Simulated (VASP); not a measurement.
## SnS2: single point with PBE+D3(BJ)

System: SnS2, a slab with vacuum.

```xyz
3
Lattice="3.6643 0.0000 0.0000 -1.8321 3.1733 0.0000 0.0000 0.0000 32.0000" Properties=species:S:1:pos:R:3 pbc="T T T"
Sn    0.0000    0.0000   16.0000
S     0.0000    2.1156   17.4841
S     1.8321    1.0578   14.5159
```

```
Program             : VASP 6.6.1
Task                : single point
Functional          : PBE
Dispersion          : D3(BJ)
Potentials or basis : VASP PAW PBE potentials, release 64 (Sn_d, S)
Cutoff              : 400 eV
k mesh              : 9 × 9 × 1
Occupations         : gaussian, width 0.1 eV
Spin                : no spin polarisation
```

* Largest force: 0.005 eV/Å
* Band gap on the k mesh: 1.63 eV (least direct gap 1.88 eV)
* Dispersion energy per atom: -0.232 eV
* Ionisation potential of the upper face: 6.75 eV

Forces in eV/Å, atoms in the order of the input:
```
Sn   0.000  0.000  0.000
S    0.000  0.000 -0.005
S    0.000  0.000  0.005
```

Levels at points of the mesh, in eV from the valence-band top:
```csv
k point,band 9,band 10,band 11,band 12,band 13,band 14,band 15,band 16,band 17,band 18
"(0.00, 0.00, 0.00)",-0.87,-0.46,-0.46,-0.09,-0.09,2.45,3.87,5.48,5.48,6.37
```

Run time: 2.5 min on 1 thread of Intel Xeon 8259CL (shared host), peak memory 0.36 GiB.

Caveat: spin-orbit coupling is left out, which moves the levels of the heavy elements.
